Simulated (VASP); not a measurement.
The system is MoS2.

```
CELL_PARAMETERS angstrom
3.17302 0.00000 0.00000
-1.58651 2.74792 0.00000
0.00000 0.00000 12.43591
ATOMIC_POSITIONS crystal
Mo 0.33333 0.66667 0.25000
Mo 0.66667 0.33333 0.75000
S 0.33333 0.66667 0.62490
S 0.66667 0.33333 0.12490
S 0.33333 0.66667 0.87510
S 0.66667 0.33333 0.37510
```

Base run:

| Property | Result |
| --- | --- |
| Program | VASP 6.6.1 |
| Functional | PBE |
| Potentials or basis | VASP PAW PBE potentials, release 64 (Mo_sv, S) |
| Cutoff | 500 eV |
| k mesh | 6 × 6 × 2 |
| Occupations | gaussian, width 0.01 eV |
| Spin | no spin polarisation |

Its results: band gap on the k mesh 0.95 eV (least direct gap 1.64 eV); pressure 2.3 GPa; largest force 0.102 eV/Å.

Question: The run is repeated on the same cell with these changes: functional from PBE to PBEsol; k mesh from 6 × 6 × 2 to 12 × 12 × 4. What comes out?

Answer: Band gap on the k mesh 0.91 eV (least direct gap 1.64 eV); pressure -2.5 GPa; largest force 0.148 eV/Å.

Several settings changed at once.

Caveats: this functional lacks dispersion, which binds layers or chains, so the pressure and a relaxed spacing across them are unreliable; the PAW data sets were made with another functional, which shifts forces and pressure a little (at least some runs).

A k mesh can miss the band edges.

Wall-clock times with 6 atoms in the input: PBE single point, 66 s; PBEsol single point, 3.2 min. They ran on one MPI rank of Intel Xeon (Emerald Rapids). Launch command: `mpirun -np 1 vasp_std > vasp.out`. Each time covers all that its run computed. The hosts were shared with other jobs.
